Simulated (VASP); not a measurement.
# CdTe (F-43m) in VASP: single point with r2SCAN

Aim: the single point of CdTe with r2SCAN.

Program: VASP 6.6.1. These are calculated values, not measurements. Logs are shortened: lines on timing, memory, paths and dates and some standing lists are left out, and cuts for length are marked.

### 1 The cell of the first run

The structure is cubic, space group F-43m (No. 216). The conventional cell has a = 6.001 Å, b = 6.001 Å, c = 6.001 Å, α = 90.00°, β = 90.00°, γ = 90.00°. Within 3.4 Å of Cd (site symmetry -43m) lie 4 Te at 2.60 Å. Within 3.4 Å of Te (site symmetry -43m) lie 4 Cd at 2.60 Å.

### 2 Single point, r2SCAN

Input file POSCAR:

```
CdTe
1.0
    0.0000000000      3.0003858055      3.0003858055
    3.0003858055      0.0000000000      3.0003858055
    3.0003858055      3.0003858055      0.0000000000
Cd Te
1 1
Direct
    0.0000000000      0.0000000000      0.0000000000
    0.7500000000      0.7500000000      0.7500000000
```

Input file INCAR.step1:

```
  PREC = Accurate
  ENCUT = 550
  ISMEAR = 0
  SIGMA = 0.01
  LREAL = False
  LASPH = True
  NELM = 120
  NBANDS = 16
  GGA = PE
  ALGO = Normal
  EDIFF = 1E-5
  LWAVE = True
  LCHARG = False
  GGA_COMPAT = False
```

Input file INCAR.step2:

```
  PREC = Accurate
  ENCUT = 550
  EDIFF = 1E-6
  ISMEAR = 0
  SIGMA = 0.01
  LREAL = False
  LASPH = True
  NELM = 120
  ALGO = Normal
  ISIF = 2
  LWAVE = False
  LCHARG = True
  METAGGA = R2SCAN
  LMIXTAU = True
  LELF = True
  LVHAR = True
  NBANDS = 16
  ISTART = 1
  GGA_COMPAT = False
```

Input file KPOINTS:

```
regular mesh
0
Gamma
  6 6 6
```

Potentials or basis: VASP PAW PBE potentials, release 64 (Cd, Te).

On the command line:

```bash
cat potpaw_PBE.64/Cd/POTCAR potpaw_PBE.64/Te/POTCAR > POTCAR
cp INCAR.step1 INCAR
mpirun -np 1 vasp_std > vasp.out
cp INCAR.step2 INCAR
mpirun -np 1 vasp_std > vasp.out
```

OUTCAR:

```text
PREC = Accurate
   ENCUT = 550
   EDIFF = 1E-6
   ISMEAR = 0
   LREAL = False
   LASPH = True
   NELM = 120
   ISIF = 2
   METAGGA = R2SCAN
   ISTART = 1

 ion  position               nearest neighbor table
   1  0.000  0.000  0.000-   2 2.60   2 2.60   2 2.60   2 2.60
   2  0.750  0.750  0.750-   1 2.60   1 2.60   1 2.60   1 2.60

  LATTYP: Found a face centered cubic cell.
 ALAT       =     6.0007716110

  Lattice vectors:

 A1 = (   0.0000000000,   3.0003858055,   3.0003858055)
 A2 = (   3.0003858055,   0.0000000000,   3.0003858055)
 A3 = (   3.0003858055,   3.0003858055,   0.0000000000)

Analysis of symmetry for initial positions (statically):
=====================================================================
 Subroutine PRICEL returns:
 Original cell was already a primitive cell.

 Routine SETGRP: Setting up the symmetry group for a
 face centered cubic supercell.

 Subroutine GETGRP returns: Found 24 space group operations
 (whereof 24 operations were pure point group operations)
 out of a pool of 48 trial point group operations.

The static configuration has the point symmetry T_d .

Analysis of symmetry for dynamics (positions and initial velocities):
=====================================================================
 Subroutine PRICEL returns:
 Original cell was already a primitive cell.

 Routine SETGRP: Setting up the symmetry group for a
 face centered cubic supercell.

 Subroutine GETGRP returns: Found 24 space group operations
 (whereof 24 operations were pure point group operations)
 out of a pool of 48 trial point group operations.

The dynamic configuration has the point symmetry T_d .

 Subroutine INISYM returns: Found 24 space group operations
 (whereof 24 operations are pure point group operations),
 and found     1 'primitive' translations

----------------------------------------------------------------------------------------

                                     Primitive cell

  volume of cell :      54.0208

  direct lattice vectors                    reciprocal lattice vectors
     0.000000000  3.000385806  3.000385806    -0.166645236  0.166645236  0.166645236
     3.000385806  0.000000000  3.000385806     0.166645236 -0.166645236  0.166645236
     3.000385806  3.000385806  0.000000000     0.166645236  0.166645236 -0.166645236

  length of vectors
     4.243186298  4.243186298  4.243186298     0.288638015  0.288638015  0.288638015

  position of ions in fractional coordinates (direct lattice)
     0.000000000  0.000000000  0.000000000
     0.750000000  0.750000000  0.750000000

  ion indices of the primitive-cell ions
   primitive index   ion index
                 1           1
                 2           2

----------------------------------------------------------------------------------------

 KPOINTS: regular mesh

Automatic generation of k-mesh.
 Grid dimensions read from file:
 generate k-points for:    6    6    6

 Generating k-lattice:

  Cartesian coordinates                     Fractional coordinates (reciprocal lattice)
    -0.027774206  0.027774206  0.027774206     0.166666667  0.000000000  0.000000000
     0.027774206 -0.027774206  0.027774206     0.000000000  0.166666667  0.000000000
     0.027774206  0.027774206 -0.027774206     0.000000000  0.000000000  0.166666667

  Length of vectors
     0.048106336  0.048106336  0.048106336

  Shift w.r.t. Gamma in fractional coordinates (k-lattice)
     0.000000000  0.000000000  0.000000000

 Subroutine IBZKPT returns following result:
 ===========================================

 Found     16 irreducible k-points:

 Following reciprocal coordinates:
            Coordinates               Weight
  0.000000  0.000000  0.000000      1.000000
  0.166667  0.000000  0.000000      8.000000
  0.333333  0.000000  0.000000      8.000000
  0.500000  0.000000  0.000000      4.000000
  0.166667  0.166667  0.000000      6.000000
  0.333333  0.166667  0.000000     24.000000
[... 8 lines left out ...]
 -0.333333  0.333333  0.166667     24.000000
 -0.333333  0.500000  0.166667     12.000000
   k-points           NKPTS =     16   k-points in BZ     NKDIM =     16   number of bands    NBANDS=     16
   number of dos      NEDOS =    301   number of ions     NIONS =      2
   total plane-waves  NPLWV =  32768
   dimension x,y,z NGX =    32 NGY =   32 NGZ =   32
   dimension x,y,z NGXF=    64 NGYF=   64 NGZF=   64
   ions per type =               1   1
   NGX,Y,Z   is equivalent  to a cutoff of  12.54, 12.54, 12.54 a.u.
   NGXF,Y,Z  is equivalent  to a cutoff of  25.07, 25.07, 25.07 a.u.
 SYSTEM =  unknown system
   PREC   = accura    normal or accurate (medium, high low for compatibility)
   ISTART =      1    job   : 0-new  1-cont  2-samecut
   ICHARG =      0    charge: 1-file 2-atom 10-const
   ISPIN  =      1    spin polarized calculation?
   LNONCOLLINEAR =      F non collinear calculations
   LSORBIT =      F    spin-orbit coupling
   LASPH  =      T    aspherical Exc in radial PAW
   ENCUT  =  550.0 eV  40.42 Ry    6.36 a.u.   8.11  8.11  8.11*2*pi/ulx,y,z
   NELM   =    120;   NELMIN=  2; NELMDL=  0     # of ELM steps
   EDIFF  = 0.1E-05   stopping-criterion for ELM
   LREAL  =      F    real-space projection
   EDIFFG = 0.1E-04   stopping-criterion for IOM
   NSW    =      0    number of steps for IOM
   IBRION =     -1    ionic relax: 0-MD 1-quasi-New 2-CG
   NFREE  =      0    steps in history (QN), initial steepest desc. (CG)
   ISIF   =      2    stress and relaxation
   ISYM   =      2    0-nonsym 1-usesym 2-fastsym
   POTIM  = 0.5000    time-step for ionic-motion
   TEBEG  =    0.0;   TEEND  =   0.0 temperature during run
   PSTRESS=    0.0 pullay stress
   NELECT =      18.0000    total number of electrons
   NUPDOWN=      -1.0000    fix difference up-down
   EMIN   =  10.00;   EMAX   =-10.00  energy-range for DOS
   EFERMI =   0.00;   METHOD = LEGACY
   ISMEAR =     0;   SIGMA  =   0.01  broadening in eV -4-tet -1-fermi 0-gaus
   EFERMI_NEDOS =   21; number of points for ismear=-14 and -15
   IALGO  =     38    algorithm
   IMIX   =      4    mixing-type and parameters
     AMIX     =   0.40;   BMIX     =  1.00
     AMIX_MAG =   1.60;   BMIX_MAG =  1.00
  volume/ion in A,a.u.               =      27.01       182.28
  Fermi-wavevector in a.u.,A,eV,Ry     =   1.134955  2.144754 17.525969  1.288122
  Thomas-Fermi vector in A             =   2.271659
   LORBIT       =      0    0 simple, 1 ext, 2 COOP (PROOUT), +10 PAW based schemes
   METAGGA = R2SCAN    functional components
   LHFCALC =     F    Hartree Fock is set to
   AEXX    =    0.0000 exact exchange contribution
   IVDW    =     0    specifies the selected vdW correction
   LEPSILON=     F    determine dielectric tensor
   LRPA    =     F    only Hartree local field effects (RPA)
 non-spin polarized calculation
 Gauss-broadening in eV      SIGMA  =   0.01
  energy-cutoff  :      550.00
  volume of cell :       54.02
 maximum number of plane-waves:      1596
   NGX = 17   NGY = 17   NGZ = 17

 number of electron      17.9999992 magnetization

 Free energy of the ion-electron system (eV)
  ---------------------------------------------------
  ext. energy  EPLUGINS =         0.00000000
  ---------------------------------------------------
  free energy    TOTEN  =       -45.82144806 eV

  energy without entropy =      -45.82144806  energy(sigma->0) =      -45.82144806

 E-fermi :   4.6995     XC(G=0): -10.2357

 val. band max:        4.5932470843   @ k =   0.0000   0.0000   0.0000
 cond. band min:       6.6404702801   @ k =   0.0000   0.0000   0.0000
 fundamental gap:      2.0472231958
 Fermi energy:         4.6995134541

 k-point     1 :       0.0000    0.0000    0.0000
  band No.  band energies     occupation
      1      -8.6468      2.00000
      2      -5.1176      2.00000
      3      -5.1176      2.00000
      4      -5.1176      2.00000
      5      -4.6033      2.00000
      6      -4.6033      2.00000
[... 8 lines left out ...]
     15      14.7805      0.00000
     16      14.7805      0.00000

 k-point     2 :       0.1667    0.0000    0.0000
  band No.  band energies     occupation
      1      -8.4792      2.00000
      2      -5.0811      2.00000
      3      -5.0811      2.00000
      4      -5.0110      2.00000
      5      -4.6068      2.00000
      6      -4.6068      2.00000
[... 8 lines left out ...]
     15      13.5458      0.00000
     16      13.6817      0.00000

 k-point     3 :       0.3333    0.0000    0.0000
  band No.  band energies     occupation
      1      -8.1403      2.00000
      2      -5.0183      2.00000
      3      -5.0183      2.00000
      4      -4.5997      2.00000
      5      -4.5997      2.00000
      6      -4.5598      2.00000
[... 8 lines left out ...]
     15      14.1876      0.00000
     16      14.1876      0.00000

 k-point     4 :       0.5000    0.0000    0.0000
  band No.  band energies     occupation
      1      -7.9755      2.00000
      2      -4.9944      2.00000
      3      -4.9944      2.00000
      4      -4.5865      2.00000
      5      -4.5865      2.00000
      6      -3.9954      2.00000
[... 8 lines left out ...]
     15      15.9982      0.00000
     16      15.9982      0.00000
[... 172 lines left out ...]
 k-point    14 :       0.5000    0.3333    0.1667
  band No.  band energies     occupation
      1      -7.9277      2.00000
      2      -4.9315      2.00000
      3      -4.9219      2.00000
      4      -4.7112      2.00000
      5      -4.5827      2.00000
      6      -4.1436      2.00000
[... 8 lines left out ...]
     15      16.2722      0.00000
     16      17.2627      0.00000

 k-point    15 :      -0.3333    0.3333    0.1667
  band No.  band energies     occupation
      1      -7.8262      2.00000
      2      -4.9221      2.00000
      3      -4.8877      2.00000
      4      -4.6587      2.00000
      5      -4.6067      2.00000
      6      -3.7071      2.00000
[... 8 lines left out ...]
     15      16.3814      0.00000
     16      17.2434      0.00000

 k-point    16 :      -0.3333    0.5000    0.1667
  band No.  band energies     occupation
      1      -7.7766      2.00000
      2      -4.8893      2.00000
      3      -4.8434      2.00000
      4      -4.7069      2.00000
      5      -4.5861      2.00000
      6      -3.5978      2.00000
[... 8 lines left out ...]
     15      17.1803      0.00000
     16      17.5969      0.00000

------------------------ aborting loop because EDIFF is reached ----------------------------------------

  FORCE on cell =-STRESS in cart. coord.  units (eV):
  Direction    XX          YY          ZZ          XY          YZ          ZX
  --------------------------------------------------------------------------------------
  -------------------------------------------------------------------------------------
  Total        6.8344741      6.8344741      6.8344741     -0.0000000     -0.0000000      0.0000000
  in kB      202.7002960    202.7002960    202.7002960     -0.0000000     -0.0000000      0.0000000
  external PRESSURE =     202.7002960 kB  Pullay stress =       0.0000000 kB

 VOLUME and BASIS-vectors are now :
 -----------------------------------------------------------------------------
  energy-cutoff  :      550.00
  volume of cell :       54.02
      direct lattice vectors                 reciprocal lattice vectors
     0.000000000  3.000385806  3.000385806    -0.166645236  0.166645236  0.166645236
     3.000385806  0.000000000  3.000385806     0.166645236 -0.166645236  0.166645236
     3.000385806  3.000385806  0.000000000     0.166645236  0.166645236 -0.166645236

 POSITION                                       TOTAL-FORCE (eV/Angst)
 -----------------------------------------------------------------------------------
      0.00000      0.00000      0.00000        -0.000000     -0.000000     -0.000000
      4.50058      4.50058      4.50058         0.000000      0.000000      0.000000
 -----------------------------------------------------------------------------------
    total drift:                               -0.000000     -0.000000     -0.000000

  FREE ENERGIE OF THE ION-ELECTRON SYSTEM (eV)
  ---------------------------------------------------
  free  energy   TOTEN  =       -45.8214480603 eV

  energy  without entropy=      -45.8214480603  energy(sigma->0) =      -45.82144806
```

Run time: 68 s. Hardware: 1 thread of Intel Xeon 8481C, shared host; peak memory 0.19 GiB.

Results:

- Free energy: -45.8214 eV
- Pressure: 20.3 GPa
- Band gap on the k mesh: 2.05 eV

Caveat: the cell stands under pressure; the PAW data sets were made with another functional, which shifts forces and pressure a little; spin-orbit coupling is left out, which moves the levels of the heavy elements.
